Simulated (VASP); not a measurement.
A run of VASP 6.6.1:

The input INCAR:

```
SYSTEM = TiN
PREC = Accurate
ENCUT = 600
EDIFF = 1E-6
ISMEAR = 0
SIGMA = 0.1
LREAL = .FALSE.
LASPH = .TRUE.
NELM = 120
ALGO = Normal
ISIF = 2
LWAVE = .FALSE.
LCHARG = .FALSE.
GGA = PS
IVDW = 12
NBANDS = 16
GGA_COMPAT = .FALSE.
```

Contents of KPOINTS:

```
Automatic mesh
0
G
  18 18 18
  0 0 0
```

The input POSCAR:

```
TiN
1.0
    0.0000000000      2.0843396331      2.0843396331
    2.0843396331      0.0000000000      2.0843396331
    2.0843396331      2.0843396331      0.0000000000
Ti N
1 1
Direct
    0.0000000000      0.0000000000      0.0000000000
    0.5000000000      0.5000000000      0.5000000000
```

Potentials or basis: VASP PAW PBE potentials, release 64 (Ti_sv, N).

The run is started by

```bash
$ cat potpaw_PBE.64/Ti_sv/POTCAR potpaw_PBE.64/N/POTCAR > POTCAR
$ mpirun -np 1 vasp_std > vasp.out
```

Hardware: 1 thread of Intel Xeon 8481C, on a shared host.

**Question.** How long does it take, and how much memory?

**Answer.** It took 50 s on 1 thread of Intel Xeon 8481C, on a shared host, peak memory 0.2 GiB. Counts: scf iterations 15, k points 195.
